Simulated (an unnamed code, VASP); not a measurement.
## Two plane-wave programs on Cu3Mo2

INCAR

```
  PREC = Accurate
  ENCUT = 590
  EDIFF = 1E-7
  ISMEAR = 0
  SIGMA = 0.1
  LREAL = F
  LASPH = T
  NELM = 300
  ALGO = All
  ISIF = 3
  LWAVE = F
  LCHARG = F
  GGA = PE
  IBRION = 2
  NSW = 100
  EDIFFG = -0.01
  GGA_COMPAT = F
  NELMIN = 4
  ISEARCH = 1
  KPAR = 4
```

Contents of KPOINTS:

```
regular mesh
0
Gamma
  12 12 2
```

File POSCAR:

```
Cu3Mo2
1.0
    2.6959081750      0.0000000000      0.0000000000
   -1.3479540875      2.3347249658      0.0000000000
    0.0000000000      0.0000000000     22.0633365396
Cu Mo
6 4
Direct
    0.0000000000      0.0000000000      0.8628207898
    0.3333333333      0.6666666667      0.7705053781
    0.3333333333      0.6666666667      0.0454516837
    0.0000000000      0.0000000000      0.1371792102
    0.6666666667      0.3333333333      0.2294946219
    0.6666666667      0.3333333333      0.9545483163
    0.3333333333      0.6666666667      0.3315434094
    0.6666666667      0.3333333333      0.4438081185
    0.3333333333      0.6666666667      0.5561918815
    0.6666666667      0.3333333333      0.6684565906
```

Input for the unnamed code:

```yaml
crystal:
  lattice:
    - [2.695908175, 0.0, 0.0]
    - [-1.3479540875, 2.3347249658, 0.0]
    - [0.0, 0.0, 22.0633365396]
  atoms:
    - { symbol: Cu, position: [0.0, 0.0, 0.8628207898] }
    - { symbol: Cu, position: [0.3333333333, 0.6666666667, 0.7705053781] }
    - { symbol: Cu, position: [0.3333333333, 0.6666666667, 0.0454516837] }
    - { symbol: Cu, position: [0.0, 0.0, 0.1371792102] }
    - { symbol: Cu, position: [0.6666666667, 0.3333333333, 0.2294946219] }
    - { symbol: Cu, position: [0.6666666667, 0.3333333333, 0.9545483163] }
    - { symbol: Mo, position: [0.3333333333, 0.6666666667, 0.3315434094] }
    - { symbol: Mo, position: [0.6666666667, 0.3333333333, 0.4438081185] }
    - { symbol: Mo, position: [0.3333333333, 0.6666666667, 0.5561918815] }
    - { symbol: Mo, position: [0.6666666667, 0.3333333333, 0.6684565906] }
basis:
  ecutwfc: 420
kpoints:
  mp_grid: { grid: [12, 12, 2] }
hamiltonian:
  xc: pbe
scf:
  occupations: { method: gaussian, width: 0.1 }
output:
  forces: true
  stress: true
  eigenvalues: true
relax:
  adjacent_minimum: "off"
  f_tol: 0.01
  max_steps: 80
  cell: { stress_tol: 0.05 }
```

Alike in both runs: task relaxation of cell and atoms; functional PBE; k mesh 12 × 12 × 2; occupations gaussian, width 0.1 eV; no spin polarisation.

```csv
,VASP,unnamed code
version,VASP 6.6.1,unnamed code
potentials or method,"VASP PAW PBE potentials, release 64 (Cu, Mo_sv)","scalar-relativistic, plane waves, PAW"
plane-wave cutoff (eV),590,420
valence electrons in the cell,122,170
```

|  | VASP | unnamed code | unnamed code less VASP |
| --- | --- | --- | --- |
| gap on the k mesh at the Fermi level, each at its own relaxed structure (eV) | none | none | - |
| relaxed volume (Å³/atom) | 13.94 | 13.90 | -0.041 |
| relaxed length of the cell vector where the two differ most in proportion (Å) | 22.007 | 21.985 | -0.0224 |

A gap of «none» marks a metal or a gap that the smearing closes. VASP's potentials hold 122 valence electrons a cell and the unnamed code's 170, so a difference there can come from the potentials and not from the codes.

Time and hardware:

- unnamed code: 159 s of wall time on 1 thread of an Intel Xeon Platinum 8259CL (Skylake/Cascade Lake), started by `dft run input.yaml --threads 1 --pin off --max-ram 2560MiB --backend cpu --events-out ev --progress --plain --runs-dir out`.

Each time is that of a single run on a host shared with other jobs, which can slow it. The unnamed code's time covers its whole relaxation, of 5 steps. The unnamed code was a development build.
